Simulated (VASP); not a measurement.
# Cl (P3_121) in VASP: further runs

Cl is run at these levels: PBEsol; tasks: single point, relaxation of cell and atoms.

Program: VASP 6.6.1. These are calculated values, not measurements. Logs are shortened: lines on timing, memory, paths and dates and some standing lists are left out, and cuts for length are marked.

## (1) The cell of the first run

The structure is trigonal, space group P3_121 (No. 152). The conventional cell has a = 4.458 Å, b = 4.458 Å, c = 5.058 Å, α = 90.00°, β = 90.00°, γ = 120.00°. Within 3.2 Å of Cl (site symmetry 2) lie 2 Cl at 2.42 Å.

## (2) Single point, PBEsol

Input file INCAR:

```
ALGO     = Normal         # electronic algorithm
EDIFF    = 1E-6           # SCF threshold, eV
ENCUT    = 500            # plane-wave cutoff, eV
GGA      = PS             # functional
GGA_COMPAT= False        
ISIF     = 2              # what is computed and relaxed
ISMEAR   = 0              # smearing method
LASPH    = True           # aspherical terms in the spheres
LCHARG   = False          # write CHGCAR
LREAL    = False          # projectors in reciprocal space
LWAVE    = False          # write WAVECAR
NBANDS   = 18             # bands
NELM     = 120            # most SCF steps
PREC     = Accurate       # precision mode
SIGMA    = 0.1            # smearing width, eV
```

Input file KPOINTS:

```
k-points
0
Gamma
  6 6 4
```

Input file POSCAR:

```
Cl
1.0
    4.4579584034      0.0000000000      0.0000000000
   -2.2289792017      3.8607052264      0.0000000000
    0.0000000000      0.0000000000      5.0577030382
Cl
3
Direct
    0.2254000000      0.0000000000      0.3333333333
    0.0000000000      0.2254000000      0.6666666667
    0.7746000000      0.7746000000      0.0000000000
```

Potentials or basis: VASP PAW PBE potentials, release 64 (Cl).

Run with:

```console
$ cat potpaw_PBE.64/Cl/POTCAR > POTCAR
$ mpirun -np 1 vasp_std > vasp.out
```

OUTCAR:

```text
EDIFF = 1E-6
   ENCUT = 500
   GGA = PS
   ISIF = 2
   ISMEAR = 0
   LASPH = True
   LREAL = False
   NELM = 120
   PREC = Accurate

 ion  position               nearest neighbor table
   1  0.225  0.000  0.333-   3 2.42   2 2.42
   2  0.000  0.225  0.667-   3 2.42   1 2.42
   3  0.775  0.775  0.000-   1 2.42   2 2.42

  LATTYP: Found a hexagonal cell.
 ALAT       =     4.4579584034
 C/A-ratio  =     1.1345334749

  Lattice vectors:

 A1 = (   4.4579584034,   0.0000000000,   0.0000000000)
 A2 = (  -2.2289792017,   3.8607052264,   0.0000000000)
 A3 = (   0.0000000000,   0.0000000000,   5.0577030382)

Analysis of symmetry for initial positions (statically):
=====================================================================
 Subroutine PRICEL returns:
 Original cell was already a primitive cell.

 Routine SETGRP: Setting up the symmetry group for a
 hexagonal supercell.

 Subroutine GETGRP returns: Found  6 space group operations
 (whereof  2 operations were pure point group operations)
 out of a pool of 24 trial point group operations.

The static configuration has the point symmetry C_2 .
 The point group associated with its full space group is D_3 .

Analysis of symmetry for dynamics (positions and initial velocities):
=====================================================================
 Subroutine PRICEL returns:
 Original cell was already a primitive cell.

 Routine SETGRP: Setting up the symmetry group for a
 hexagonal supercell.

 Subroutine GETGRP returns: Found  6 space group operations
 (whereof  2 operations were pure point group operations)
 out of a pool of 24 trial point group operations.

The dynamic configuration has the point symmetry C_2 .
 The point group associated with its full space group is D_3 .

 Subroutine INISYM returns: Found  6 space group operations
 (whereof  2 operations are pure point group operations),
 and found     1 'primitive' translations

----------------------------------------------------------------------------------------

                                     Primitive cell

  volume of cell :      87.0474

  direct lattice vectors                    reciprocal lattice vectors
     4.457958403  0.000000000  0.000000000     0.224317930  0.129510017  0.000000000
    -2.228979202  3.860705226  0.000000000     0.000000000  0.259020034  0.000000000
     0.000000000  0.000000000  5.057703038     0.000000000  0.000000000  0.197718212

  length of vectors
     4.457958403  4.457958403  5.057703038     0.259020034  0.259020034  0.197718212

  position of ions in fractional coordinates (direct lattice)
     0.225400000  0.000000000  0.333333333
     0.000000000  0.225400000  0.666666667
     0.774600000  0.774600000  0.000000000

  ion indices of the primitive-cell ions
   primitive index   ion index
                 1           1
                 2           2
                 3           3

----------------------------------------------------------------------------------------

 KPOINTS: k-points

Automatic generation of k-mesh.
 Grid dimensions read from file:
 generate k-points for:    6    6    4

 Generating k-lattice:

  Cartesian coordinates                     Fractional coordinates (reciprocal lattice)
     0.037386322  0.021585003  0.000000000     0.166666667  0.000000000  0.000000000
     0.000000000  0.043170006  0.000000000     0.000000000  0.166666667  0.000000000
     0.000000000  0.000000000  0.049429553     0.000000000  0.000000000  0.250000000

  Length of vectors
     0.043170006  0.043170006  0.049429553

  Shift w.r.t. Gamma in fractional coordinates (k-lattice)
     0.000000000  0.000000000  0.000000000

 Subroutine IBZKPT returns following result:
 ===========================================

 Found     24 irreducible k-points:

 Following reciprocal coordinates:
            Coordinates               Weight
  0.000000  0.000000  0.000000      1.000000
  0.166667  0.000000  0.000000      6.000000
  0.333333  0.000000  0.000000      6.000000
  0.500000 -0.000000  0.000000      3.000000
  0.166667  0.166667  0.000000      6.000000
  0.333333  0.166667  0.000000     12.000000
[... 16 lines left out ...]
  0.333333  0.166667  0.500000     12.000000
  0.333333  0.333333  0.500000      2.000000
   k-points           NKPTS =     24   k-points in BZ     NKDIM =     24   number of bands    NBANDS=     18
   number of dos      NEDOS =    301   number of ions     NIONS =      3
   total plane-waves  NPLWV =  51840
   dimension x,y,z NGX =    36 NGY =   36 NGZ =   40
   dimension x,y,z NGXF=    72 NGYF=   72 NGZF=   80
   ions per type =               3
   NGX,Y,Z   is equivalent  to a cutoff of  13.43, 13.43, 13.15 a.u.
   NGXF,Y,Z  is equivalent  to a cutoff of  26.85, 26.85, 26.30 a.u.
 SYSTEM =  unknown system
   PREC   = accura    normal or accurate (medium, high low for compatibility)
   ISTART =      0    job   : 0-new  1-cont  2-samecut
   ICHARG =      2    charge: 1-file 2-atom 10-const
   ISPIN  =      1    spin polarized calculation?
   LNONCOLLINEAR =      F non collinear calculations
   LSORBIT =      F    spin-orbit coupling
   LASPH  =      T    aspherical Exc in radial PAW
   ENCUT  =  500.0 eV  36.75 Ry    6.06 a.u.   8.13  8.13  9.22*2*pi/ulx,y,z
   NELM   =    120;   NELMIN=  2; NELMDL= -5     # of ELM steps
   EDIFF  = 0.1E-05   stopping-criterion for ELM
   LREAL  =      F    real-space projection
[... 7 lines left out ...]
   TEBEG  =    0.0;   TEEND  =   0.0 temperature during run
   PSTRESS=    0.0 pullay stress
   NELECT =      21.0000    total number of electrons
   NUPDOWN=      -1.0000    fix difference up-down
   EMIN   =  10.00;   EMAX   =-10.00  energy-range for DOS
   EFERMI =   0.00;   METHOD = LEGACY
   ISMEAR =     0;   SIGMA  =   0.10  broadening in eV -4-tet -1-fermi 0-gaus
   EFERMI_NEDOS =   21; number of points for ismear=-14 and -15
   IALGO  =     38    algorithm
   IMIX   =      4    mixing-type and parameters
     AMIX     =   0.40;   BMIX     =  1.00
     AMIX_MAG =   1.60;   BMIX_MAG =  1.00
  volume/ion in A,a.u.               =      29.02       195.81
  Fermi-wavevector in a.u.,A,eV,Ry     =   1.019129  1.925875 14.131343  1.038624
  Thomas-Fermi vector in A             =   2.152626
   LORBIT       =      0    0 simple, 1 ext, 2 COOP (PROOUT), +10 PAW based schemes
   GGA     = PS    functional components
   LHFCALC =     F    Hartree Fock is set to
   AEXX    =    0.0000 exact exchange contribution
   IVDW    =     0    specifies the selected vdW correction
   LEPSILON=     F    determine dielectric tensor
   LRPA    =     F    only Hartree local field effects (RPA)
 non-spin polarized calculation
 Gauss-broadening in eV      SIGMA  =   0.10
  energy-cutoff  :      500.00
  volume of cell :       87.05
 maximum number of plane-waves:      2226
 NGX is ok and might be reduce to    36

 number of electron      21.0000000 magnetization

 Free energy of the ion-electron system (eV)
  ---------------------------------------------------
  ext. energy  EPLUGINS =         0.00000000
  ---------------------------------------------------
  free energy    TOTEN  =        -3.72475158 eV

  energy without entropy =       -3.69113040  energy(sigma->0) =       -3.70794099

 E-fermi :   0.1841     XC(G=0):  -7.9557

 val. band max:        0.1776269468   @ k =   0.0000   0.0000   0.0000
 cond. band min:       0.1896849662   @ k =   0.3333   0.1667   0.0000
 fundamental gap:      0.0120580194
 Fermi energy:         0.1841278563

 k-point     1 :       0.0000    0.0000    0.0000
  band No.  band energies     occupation
      1     -16.1554      2.00000
      2     -13.7792      2.00000
      3     -13.7792      2.00000
      4      -4.3450      2.00000
      5      -4.3450      2.00000
      6      -3.7009      2.00000
[... 10 lines left out ...]
     17      10.1817      0.00000
     18      10.1885      0.00000

 k-point     2 :       0.1667    0.0000    0.0000
  band No.  band energies     occupation
      1     -16.0993      2.00000
      2     -13.8253      2.00000
      3     -13.7848      2.00000
      4      -4.4680      2.00000
      5      -4.4389      2.00000
      6      -3.7213      2.00000
[... 10 lines left out ...]
     17      10.1971      0.00000
     18      10.5341      0.00000

 k-point     3 :       0.3333    0.0000    0.0000
  band No.  band energies     occupation
      1     -15.9768      2.00000
      2     -13.9304      2.00000
      3     -13.7956      2.00000
      4      -4.6477      2.00000
      5      -4.5874      2.00000
      6      -3.6757      2.00000
[... 10 lines left out ...]
     17      10.5245      0.00000
     18      11.4304      0.00000

 k-point     4 :       0.5000   -0.0000    0.0000
  band No.  band energies     occupation
      1     -15.9090      2.00000
      2     -13.9909      2.00000
      3     -13.8007      2.00000
      4      -4.6899      2.00000
      5      -4.6668      2.00000
      6      -3.5498      2.00000
[... 375 lines left out ...]
      4      -5.0407      2.00000
      5      -4.1629      2.00000
      6      -4.1033      2.00000
[... 10 lines left out ...]
     17      10.4116      0.00000
     18      11.6156      0.00000

 k-point    23 :       0.3333    0.1667    0.5000
  band No.  band energies     occupation
      1     -15.3020      2.00000
      2     -15.2425      2.00000
      3     -13.1325      2.00000
      4      -5.1942      2.00000
      5      -4.3863      2.00000
      6      -4.2983      2.00000
[... 10 lines left out ...]
     17      11.2975      0.00000
     18      11.7987      0.00000

 k-point    24 :       0.3333    0.3333    0.5000
  band No.  band energies     occupation
      1     -15.2511      2.00000
      2     -15.2511      2.00000
      3     -13.1736      2.00000
      4      -5.2089      2.00000
      5      -4.4679      2.00000
      6      -4.4679      2.00000
[... 10 lines left out ...]
     17      11.5919      0.00000
     18      11.6006      0.00000

------------------------ aborting loop because EDIFF is reached ----------------------------------------

  FORCE on cell =-STRESS in cart. coord.  units (eV):
  Direction    XX          YY          ZZ          XY          YZ          ZX
  --------------------------------------------------------------------------------------
  -------------------------------------------------------------------------------------
  Total       -0.7897585     -0.7897585      2.9875401      0.0000000      0.0000000      0.0000000
  in kB      -14.5361341    -14.5361341     54.9880531      0.0000000      0.0000000      0.0000000
  external PRESSURE =       8.6385950 kB  Pullay stress =       0.0000000 kB

 VOLUME and BASIS-vectors are now :
 -----------------------------------------------------------------------------
  energy-cutoff  :      500.00
  volume of cell :       87.05
      direct lattice vectors                 reciprocal lattice vectors
     4.457958403  0.000000000  0.000000000     0.224317930  0.129510017  0.000000000
    -2.228979202  3.860705226  0.000000000     0.000000000  0.259020034  0.000000000
     0.000000000  0.000000000  5.057703038     0.000000000  0.000000000  0.197718212

 POSITION                                       TOTAL-FORCE (eV/Angst)
 -----------------------------------------------------------------------------------
      1.00482      0.00000      1.68590         0.052441     -0.000000     -0.000000
     -0.50241      0.87020      3.37180        -0.026221      0.045416      0.000000
      1.72657      2.99050      0.00000        -0.026221     -0.045416      0.000000
 -----------------------------------------------------------------------------------
    total drift:                                0.000001      0.000002      0.000000

  FREE ENERGIE OF THE ION-ELECTRON SYSTEM (eV)
  ---------------------------------------------------
  free  energy   TOTEN  =        -3.7247515794 eV

  energy  without entropy=       -3.6911304026  energy(sigma->0) =       -3.70794099
```

Wall time 29 s (1 thread of Intel Xeon 8481C, shared host); peak memory 0.21 GiB.

Results:

```yaml
Free_energy: -3.7248 eV
Pressure: 0.9 GPa
Largest_force: 0.052 eV/Å
Band_gap_on_the_k_mesh: zero (an odd number of electrons rules out a gap without spin polarisation)
```

Forces on the atoms (eV/Å):
```
Cl   0.052  0.000  0.000
Cl  -0.026  0.045  0.000
Cl  -0.026 -0.045  0.000
```

Levels at points of the mesh, in eV from the Fermi level:
```tsv
k point	band 7	band 8	band 9	band 10	band 11	band 12	band 13	band 14	band 15	band 16
(0.00, 0.00, 0.00)	-2.53	-2.53	-1.80	-0.29	-0.29	-0.01	6.07	8.09	8.09	9.82
(0.50, 0.00, 0.00)	-3.25	-2.57	-2.10	-0.13	-0.01	0.56	7.11	8.21	9.45	10.76
(0.00, 0.00, 0.50)	-2.24	-2.24	-2.16	-0.46	-0.43	-0.43	7.87	7.87	8.38	9.10
(0.50, 0.00, 0.50)	-2.42	-2.23	-1.78	-0.51	0.17	0.17	7.47	8.82	9.02	9.44
```

Caveat: the stress differs along the axes, from -1 to 5 GPa; the PAW data sets were made with another functional, which shifts forces and pressure a little; an odd number of electrons without spin polarisation forces a metal; a magnetic or distorted state may lie lower.

## (3) Relaxation of cell and atoms, PBEsol

Input file INCAR:

```
SYSTEM = Cl
PREC = Accurate
ENCUT = 500
EDIFF = 1E-7
ISMEAR = 0
SIGMA = 0.1
LREAL = .False.
LASPH = .True.
NELM = 120
ALGO = Normal
ISIF = 3
LWAVE = .False.
LCHARG = .False.
GGA = PS
IBRION = 2
NSW = 100
EDIFFG = -0.01
GGA_COMPAT = .False.
NELMIN = 4
```

Input file KPOINTS:

```
regular mesh
0
Gamma
  12 12 10
  0 0 0
```

POSCAR is that of step 2.

Potentials or basis: VASP PAW PBE potentials, release 64 (Cl).

Run with:

```console
$ cat potpaw_PBE.64/Cl/POTCAR > POTCAR
$ mpirun -np 1 vasp_std > vasp.out
```

Wall time 1.6 h (1 thread of Oxide Virtual Turin-like, shared host); peak memory 0.28 GiB.

Results (log left out):

```yaml
Free_energy: -5.7092 eV
Relaxed_volume: 31.67 Å³/atom
Relaxed_cell: a = 4.094 Å, b = 4.094 Å, c = 6.545 Å, α = 90.00°, β = 90.00°, γ = 120.00°
Space_group_after_relaxing_to_0.1_Å: P3_121 (No. 152)
Pressure_after_relaxing: 0.0 GPa
Band_gap_on_the_k_mesh: zero (an odd number of electrons rules out a gap without spin polarisation)
```

Final structure:
```cif
data_structure
_symmetry_space_group_name_H-M 'P 1'
_symmetry_Int_Tables_number 1
_cell_length_a 4.0943
_cell_length_b 4.0943
_cell_length_c 6.5454
_cell_angle_alpha 90.000
_cell_angle_beta 90.000
_cell_angle_gamma 120.000
_cell_volume 95.02
loop_
_atom_site_label
_atom_site_type_symbol
_atom_site_fract_x
_atom_site_fract_y
_atom_site_fract_z
_atom_site_occupancy
Cl1 Cl 0.08079 0.00000 0.33333 1
Cl2 Cl 0.00000 0.08079 0.66667 1
Cl3 Cl 0.91921 0.91921 0.00000 1
```

Levels at points of the mesh, in eV from the Fermi level:
```tsv
k point	band 6	band 7	band 8	band 9	band 10	band 11	band 12	band 13	band 14
(0.00, 0.00, 0.00)	-2.86	-2.86	-1.62	-1.21	-0.87	-0.87	3.97	5.19	7.93
(0.50, 0.00, 0.00)	-3.71	-3.08	-1.98	-1.77	-1.15	-1.03	3.86	7.03	9.18
(0.00, 0.00, 0.50)	-2.81	-2.53	-2.31	-0.72	-0.72	1.36	1.36	5.93	5.93
(0.50, 0.00, 0.50)	-3.56	-2.84	-2.68	-1.08	-0.82	1.29	1.38	7.47	7.90
```

Caveat: a cell axis changed by over 15 % at a fixed basis, so the end point is rough; the PAW data sets were made with another functional, which shifts forces and pressure a little; this functional lacks dispersion, which binds layers or chains, so the pressure and a relaxed spacing across them are unreliable; an odd number of electrons without spin polarisation forces a metal; a magnetic or distorted state may lie lower.

The gap in the log of VASP goes by the Fermi energy; the results here count the filled bands.